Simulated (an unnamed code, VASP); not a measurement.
**Two plane-wave programs on KMoC**

```
K Mo C
1.0
     4.11962    0.00000    0.00000
     0.00000    4.11962    0.00000
     0.00000    0.00000   10.24930
K Mo C
2 2 2
Direct
  0.50000 0.00000 0.29772
  0.00000 0.50000 0.70228
  0.50000 0.00000 0.97994
  0.00000 0.50000 0.02006
  0.00000 0.00000 0.00000
  0.50000 0.50000 0.00000
```

Alike in both runs: functional PBE; k mesh 4 × 4 × 4; occupations gaussian, width 0.1 eV; no spin polarisation.

The unnamed code relaxed the structure, and its values are those at the end. VASP's run is a single point on that final structure, the one shown.

|  | VASP | unnamed code |
| --- | --- | --- |
| version | VASP 6.6.1 | unnamed code |
| potentials or method | VASP PAW PBE potentials, release 64 (K_sv, Mo_sv, C) | scalar-relativistic, plane waves, PAW |
| plane-wave cutoff (eV) | 520 | 420 |
| valence electrons in the cell | 54 | 54 |

VASP gave:

- gap on the k mesh at the Fermi level (eV): none
- pressure (GPa): 0.1
- rms of the force components (eV/Å): 0.018

Q: What did the unnamed code give for the same quantities?

A: gap on the k mesh at the Fermi level (eV): none; pressure (GPa): 0.0; rms of the force components (eV/Å): 0.013.

A gap of «none» marks a metal or a gap that the smearing closes.

The k mesh is coarse, so the values compare programs but aren't converged.

How long it took:

- unnamed code: 136 s of wall time on 1 thread of an Arm Neoverse V2, started by `dft run input.yaml --threads 1 --pin off --max-ram 2560MiB --backend cpu --events-out ev --progress --plain --runs-dir out`.

Each time is that of a single run on a shared host, so it is rough. The unnamed code's time covers its whole relaxation, of 29 steps. The unnamed code was a development build. These times show the scale of the cost.
